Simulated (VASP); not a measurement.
# MoS2 (P6_3/mmc) in VASP: single point with HSE06

Aim: the single point of MoS2 with HSE06.

Everything below comes from runs of VASP 6.6.1. Logs are shortened: lines on timing, memory, paths and dates and some standing lists are left out, and cuts for length are marked.

## (1) The cell of the first run

The structure is hexagonal, space group P6_3/mmc (No. 194). Conventional cell: a = 3.300 Å, b = 3.300 Å, c = 12.933 Å, α = 90.00°, β = 90.00°, γ = 120.00°. Within 3.3 Å of Mo (site symmetry -6m2) lie 6 S at 2.44 Å and 6 Mo at 3.30 Å. S (site symmetry 3m) has 3 Mo at 2.44 Å and 7 S at 3.04 to 3.30 Å within 3.3 Å.

## (2) Single point, HSE06 (strain +4.0%)

POSCAR reads:

```
MoS2
1.0
    3.2999407265      0.0000000000      0.0000000000
   -1.6499703633      2.8578325001      0.0000000000
    0.0000000000      0.0000000000     12.9333317976
Mo S
2 4
Direct
    0.3333333333      0.6666666667      0.2500000000
    0.6666666667      0.3333333333      0.7500000000
    0.6666666667      0.3333333333      0.3676083954
    0.6666666667      0.3333333333      0.1323916046
    0.3333333333      0.6666666667      0.8676083954
    0.3333333333      0.6666666667      0.6323916046
```

INCAR.step1 reads:

```
PREC = Accurate
ENCUT = 520
EDIFF = 1E-5
ISMEAR = 0
SIGMA = 0.01
LREAL = False
LASPH = True
NELM = 100
ALGO = Normal
ISIF = 2
LWAVE = True
LCHARG = False
GGA = PE
NBANDS = 35
KPAR = 4
```

INCAR.step2 reads:

```
PREC = Accurate
ENCUT = 520
EDIFF = 1E-6
ISMEAR = 0
SIGMA = 0.01
LREAL = False
LASPH = True
NELM = 100
ALGO = Normal
ISIF = 2
LWAVE = False
LCHARG = False
GGA = PE
LHFCALC = True
HFSCREEN = 0.2079
PRECFOCK = Fast
ISTART = 1
NBANDS = 35
KPAR = 4
```

KPOINTS reads:

```
regular mesh
0
Gamma
  6 6 2
```

Potentials or basis: VASP PAW PBE potentials, release 64 (Mo_sv, S).

The run is started by

```bash
$ cat potpaw_PBE.64/Mo_sv/POTCAR potpaw_PBE.64/S/POTCAR > POTCAR
$ cp INCAR.step1 INCAR
$ mpirun -np 4 vasp_std > vasp.out
$ cp INCAR.step2 INCAR
$ mpirun -np 4 vasp_std > vasp.out
```

OUTCAR:

```text
PREC = Accurate
   ENCUT = 520
   EDIFF = 1E-6
   ISMEAR = 0
   LREAL = False
   LASPH = True
   NELM = 100
   ISIF = 2
   GGA = PE
   LHFCALC = True
   HFSCREEN = 0.2079
   PRECFOCK = Fast
   ISTART = 1

 ion  position               nearest neighbor table
   1  0.333  0.667  0.250-   3 2.44   4 2.44   3 2.44   4 2.44   3 2.44   4 2.44
   2  0.667  0.333  0.750-   5 2.44   6 2.44   5 2.44   6 2.44   5 2.44   6 2.44
   3  0.667  0.333  0.368-   1 2.44   1 2.44   1 2.44
   4  0.667  0.333  0.132-   1 2.44   1 2.44   1 2.44
   5  0.333  0.667  0.868-   2 2.44   2 2.44   2 2.44
   6  0.333  0.667  0.632-   2 2.44   2 2.44   2 2.44

  LATTYP: Found a hexagonal cell.
 ALAT       =     3.2999407265
 C/A-ratio  =     3.9192618503

  Lattice vectors:

 A1 = (   3.2999407265,   0.0000000000,   0.0000000000)
 A2 = (  -1.6499703633,   2.8578325001,   0.0000000000)
 A3 = (   0.0000000000,   0.0000000000,  12.9333317976)

Analysis of symmetry for initial positions (statically):
=====================================================================
 Subroutine PRICEL returns:
 Original cell was already a primitive cell.

 Routine SETGRP: Setting up the symmetry group for a
 hexagonal supercell.

 Subroutine GETGRP returns: Found 24 space group operations
 (whereof 12 operations were pure point group operations)
 out of a pool of 24 trial point group operations.

The static configuration has the point symmetry D_3d.
 The point group associated with its full space group is D_6h.

Analysis of symmetry for dynamics (positions and initial velocities):
=====================================================================
 Subroutine PRICEL returns:
 Original cell was already a primitive cell.

 Routine SETGRP: Setting up the symmetry group for a
 hexagonal supercell.

 Subroutine GETGRP returns: Found 24 space group operations
 (whereof 12 operations were pure point group operations)
 out of a pool of 24 trial point group operations.

The dynamic configuration has the point symmetry D_3d.
 The point group associated with its full space group is D_6h.

 Subroutine INISYM returns: Found 24 space group operations
 (whereof 12 operations are pure point group operations),
 and found     1 'primitive' translations

----------------------------------------------------------------------------------------

                                     Primitive cell

  volume of cell :     121.9701

  direct lattice vectors                    reciprocal lattice vectors
     3.299940727  0.000000000  0.000000000     0.303035746  0.174957770  0.000000000
    -1.649970363  2.857832500  0.000000000     0.000000000  0.349915539  0.000000000
     0.000000000  0.000000000 12.933331798     0.000000000  0.000000000  0.077319597

  length of vectors
     3.299940727  3.299940726 12.933331798     0.349915539  0.349915539  0.077319597

  position of ions in fractional coordinates (direct lattice)
     0.333333333  0.666666667  0.250000000
     0.666666667  0.333333333  0.750000000
     0.666666667  0.333333333  0.367608395
     0.666666667  0.333333333  0.132391605
     0.333333333  0.666666667  0.867608395
     0.333333333  0.666666667  0.632391605

  ion indices of the primitive-cell ions
   primitive index   ion index
                 1           1
                 2           2
                 3           3
                 4           4
                 5           5
                 6           6

----------------------------------------------------------------------------------------

 KPOINTS: regular mesh

Automatic generation of k-mesh.
 Grid dimensions read from file:
 generate k-points for:    6    6    2

 Generating k-lattice:

  Cartesian coordinates                     Fractional coordinates (reciprocal lattice)
     0.050505958  0.029159628  0.000000000     0.166666667  0.000000000  0.000000000
     0.000000000  0.058319257  0.000000000     0.000000000  0.166666667  0.000000000
     0.000000000  0.000000000  0.038659798     0.000000000  0.000000000  0.500000000

  Length of vectors
     0.058319257  0.058319257  0.038659798

  Shift w.r.t. Gamma in fractional coordinates (k-lattice)
     0.000000000  0.000000000  0.000000000

 Subroutine IBZKPT returns following result:
 ===========================================

 Found     14 irreducible k-points:

 Following reciprocal coordinates:
            Coordinates               Weight
  0.000000  0.000000  0.000000      1.000000
  0.166667  0.000000  0.000000      6.000000
  0.333333  0.000000  0.000000      6.000000
  0.500000  0.000000  0.000000      3.000000
  0.166667  0.166667  0.000000      6.000000
  0.333333  0.166667  0.000000     12.000000
  0.333333  0.333333  0.000000      2.000000
  0.000000  0.000000  0.500000      1.000000
  0.166667  0.000000  0.500000      6.000000
  0.333333  0.000000  0.500000      6.000000
  0.500000  0.000000  0.500000      3.000000
  0.166667  0.166667  0.500000      6.000000
  0.333333  0.166667  0.500000     12.000000
  0.333333  0.333333  0.500000      2.000000
   k-points           NKPTS =     14   k-points in BZ     NKDIM =     72   number of bands    NBANDS=     35
   number of dos      NEDOS =    301   number of ions     NIONS =      6
   total plane-waves  NPLWV =  75264
   dimension x,y,z NGX =    28 NGY =   28 NGZ =   96
   dimension x,y,z NGXF=    56 NGYF=   56 NGZF=  192
   ions per type =               2   4
   NGX,Y,Z   is equivalent  to a cutoff of  14.11, 14.11, 12.34 a.u.
   NGXF,Y,Z  is equivalent  to a cutoff of  28.21, 28.21, 24.68 a.u.
 SYSTEM =  unknown system
   PREC   = accura    normal or accurate (medium, high low for compatibility)
   ISTART =      1    job   : 0-new  1-cont  2-samecut
   ICHARG =      0    charge: 1-file 2-atom 10-const
   ISPIN  =      1    spin polarized calculation?
   LNONCOLLINEAR =      F non collinear calculations
   LSORBIT =      F    spin-orbit coupling
   LASPH  =      T    aspherical Exc in radial PAW
   ENCUT  =  520.0 eV  38.22 Ry    6.18 a.u.   6.14  6.14 24.05*2*pi/ulx,y,z
   NELM   =    100;   NELMIN=  2; NELMDL=  0     # of ELM steps
   EDIFF  = 0.1E-05   stopping-criterion for ELM
   LREAL  =      F    real-space projection
   EDIFFG = 0.1E-04   stopping-criterion for IOM
   NSW    =      0    number of steps for IOM
   IBRION =     -1    ionic relax: 0-MD 1-quasi-New 2-CG
   NFREE  =      0    steps in history (QN), initial steepest desc. (CG)
   ISIF   =      2    stress and relaxation
   ISYM   =      3    0-nonsym 1-usesym 2-fastsym
   POTIM  = 0.5000    time-step for ionic-motion
   TEBEG  =    0.0;   TEEND  =   0.0 temperature during run
   PSTRESS=    0.0 pullay stress
   NELECT =      52.0000    total number of electrons
   NUPDOWN=      -1.0000    fix difference up-down
   EMIN   =  10.00;   EMAX   =-10.00  energy-range for DOS
   EFERMI =   0.00;   METHOD = LEGACY
   ISMEAR =     0;   SIGMA  =   0.01  broadening in eV -4-tet -1-fermi 0-gaus
   EFERMI_NEDOS =   21; number of points for ismear=-14 and -15
   IALGO  =     38    algorithm
   IMIX   =      1    mixing-type and parameters
     AMIX     =   0.40;   BMIX     =  1.00
     AMIX_MAG =   1.60;   BMIX_MAG =  1.00
  volume/ion in A,a.u.               =      20.33       137.18
  Fermi-wavevector in a.u.,A,eV,Ry     =   1.232135  2.328397 20.655763  1.518156
  Thomas-Fermi vector in A             =   2.366917
   LORBIT       =      0    0 simple, 1 ext, 2 COOP (PROOUT), +10 PAW based schemes
   GGA     = PE    functional components
   LHFCALC =     T    Hartree Fock is set to
   PRECFOCK=fast      Normal, Fast or Accurate (Low or Medium for compatibility)
   ENCUT4O =  -1.0   cutoff for four orbital integrals eV
   NKREDX  =     1    reduce k-point grid by
   NKREDY  =     1    reduce k-point grid by
   NKREDZ  =     1    reduce k-point grid by
   AEXX    =    0.2500 exact exchange contribution
   HFSCREEN=    0.2079 screening length (either q_TF or 0.3 A-1)
   HFSCREENC=   0.2079 screening length for correlation (either q_TF or 0.3 A-1)
   ENCUTFOCK=  -1.0 apply spherical cutoff to Coloumb kernel
   IVDW    =     0    specifies the selected vdW correction
   LEPSILON=     F    determine dielectric tensor
   LRPA    =     F    only Hartree local field effects (RPA)
 non-spin polarized calculation
 Gauss-broadening in eV      SIGMA  =   0.01
  energy-cutoff  :      520.00
  volume of cell :      121.97
 maximum number of plane-waves:      3318
 NGX is ok and might be reduce to    28

 number of electron      52.0000004 magnetization

 Free energy of the ion-electron system (eV)
  ---------------------------------------------------
  ext. energy  EPLUGINS =         0.00000000
  ---------------------------------------------------
  free energy    TOTEN  =       -51.92715501 eV

  energy without entropy =      -51.92715501  energy(sigma->0) =      -51.92715501

 E-fermi :   5.8390     XC(G=0):  -8.3099

 val. band max:        5.6669579693   @ k =   0.0000   0.0000   0.0000
 cond. band min:       6.5168006375   @ k =   0.3333   0.3333   0.0000
 fundamental gap:      0.8498426682
 Fermi energy:         5.8390345704

 k-point     1 :       0.0000    0.0000    0.0000
  band No.  band energies     occupation
      1     -60.1149      2.00000
      2     -60.1149      2.00000
      3     -32.7549      2.00000
      4     -32.7548      2.00000
      5     -32.6469      2.00000
      6     -32.6469      2.00000
[... 27 lines left out ...]
     34       8.5095      0.00000
     35      11.2214      0.00000

 k-point     2 :       0.1667    0.0000    0.0000
  band No.  band energies     occupation
      1     -60.1077      2.00000
      2     -60.1077      2.00000
      3     -32.7394      2.00000
      4     -32.7393      2.00000
      5     -32.7293      2.00000
      6     -32.7292      2.00000
[... 27 lines left out ...]
     34       8.7973      0.00000
     35      12.7085      0.00000

 k-point     3 :       0.3333    0.0000    0.0000
  band No.  band energies     occupation
      1     -60.0932      2.00000
      2     -60.0932      2.00000
      3     -32.8913      2.00000
      4     -32.8912      2.00000
      5     -32.7081      2.00000
      6     -32.7080      2.00000
[... 27 lines left out ...]
     34       9.7336      0.00000
     35      12.9310      0.00000

 k-point     4 :       0.5000    0.0000    0.0000
  band No.  band energies     occupation
      1     -60.0860      2.00000
      2     -60.0860      2.00000
      3     -32.9710      2.00000
      4     -32.9710      2.00000
      5     -32.7231      2.00000
      6     -32.7230      2.00000
[... 27 lines left out ...]
     34      10.0631      0.00000
     35      11.5773      0.00000

 k-point     5 :       0.1667    0.1667    0.0000
  band No.  band energies     occupation
      1     -60.0969      2.00000
      2     -60.0969      2.00000
      3     -32.8357      2.00000
      4     -32.8357      2.00000
      5     -32.7160      2.00000
      6     -32.7159      2.00000
[... 258 lines left out ...]
 k-point    12 :       0.1667    0.1667    0.5000
  band No.  band energies     occupation
      1     -60.0969      2.00000
      2     -60.0969      2.00000
      3     -32.8357      2.00000
      4     -32.8357      2.00000
      5     -32.7159      2.00000
      6     -32.7159      2.00000
[... 27 lines left out ...]
     34       9.7406      0.00000
     35      14.3322      0.00000

 k-point    13 :       0.3333    0.1667    0.5000
  band No.  band energies     occupation
      1     -60.0860      2.00000
      2     -60.0860      2.00000
      3     -32.9297      2.00000
      4     -32.9297      2.00000
      5     -32.7648      2.00000
      6     -32.7648      2.00000
[... 27 lines left out ...]
     34      10.0160      0.00000
     35      12.8445      0.00000

 k-point    14 :       0.3333    0.3333    0.5000
  band No.  band energies     occupation
      1     -60.0824      2.00000
      2     -60.0824      2.00000
      3     -32.8844      2.00000
      4     -32.8844      2.00000
      5     -32.8598      2.00000
      6     -32.8598      2.00000
[... 27 lines left out ...]
     34      10.2169      0.00000
     35      12.7550      0.00000

------------------------ aborting loop because EDIFF is reached ----------------------------------------

  FORCE on cell =-STRESS in cart. coord.  units (eV):
  Direction    XX          YY          ZZ          XY          YZ          ZX
  --------------------------------------------------------------------------------------
  -------------------------------------------------------------------------------------
  Total       -9.4252718     -9.4252718     -2.0635117      0.0000000      0.0000000      0.0000000
  in kB     -123.8086923   -123.8086922    -27.1059228      0.0000000      0.0000000      0.0000000
  external PRESSURE =     -91.5744358 kB  Pullay stress =       0.0000000 kB

 VOLUME and BASIS-vectors are now :
 -----------------------------------------------------------------------------
  energy-cutoff  :      520.00
  volume of cell :      121.97
      direct lattice vectors                 reciprocal lattice vectors
     3.299940727  0.000000000  0.000000000     0.303035746  0.174957770  0.000000000
    -1.649970363  2.857832500  0.000000000     0.000000000  0.349915539  0.000000000
     0.000000000  0.000000000 12.933331798     0.000000000  0.000000000  0.077319597

 POSITION                                       TOTAL-FORCE (eV/Angst)
 -----------------------------------------------------------------------------------
     -0.00000      1.90522      3.23333        -0.000000      0.000000      0.000000
      1.64997      0.95261      9.70000         0.000000     -0.000000     -0.000000
      1.64997      0.95261      4.75440        -0.000000     -0.000000     -0.405053
      1.64997      0.95261      1.71226        -0.000000     -0.000000      0.405053
     -0.00000      1.90522     11.22107         0.000000     -0.000000     -0.405053
     -0.00000      1.90522      8.17893        -0.000000     -0.000000      0.405053
 -----------------------------------------------------------------------------------
    total drift:                                0.000000     -0.000000      0.000001

  FREE ENERGIE OF THE ION-ELECTRON SYSTEM (eV)
  ---------------------------------------------------
  free  energy   TOTEN  =       -51.9271550085 eV

  energy  without entropy=      -51.9271550085  energy(sigma->0) =      -51.92715501
```

Wall time 22 min (4 MPI ranks of Intel Xeon Platinum 8259CL at 2.50GHz (Skylake/Cascade Lake), shared host); peak memory 0.39 GiB.

What came out:

- Free energy: -51.9272 eV
- Pressure: -9.2 GPa
- Largest force: 0.405 eV/Å
- Band gap on the k mesh: 0.85 eV (least direct gap 1.66 eV)

Forces on the atoms (eV/Å):
```
Mo   0.000  0.000  0.000
Mo   0.000  0.000  0.000
S    0.000  0.000 -0.405
S    0.000  0.000  0.405
S    0.000  0.000 -0.405
S    0.000  0.000  0.405
```

Stress tensor (GPa, compression positive):
```
-12.38   0.00   0.00
  0.00 -12.38   0.00
  0.00   0.00  -2.71
```

Caveat: the cell differs from its parent crystal (strain +4.0%); the stress differs along the axes, from -12 to -3 GPa; the PAW data sets were made with another functional, which shifts forces and pressure a little; this functional lacks dispersion, which binds layers or chains, so the pressure and a relaxed spacing across them are unreliable. A k mesh can miss the band edges.
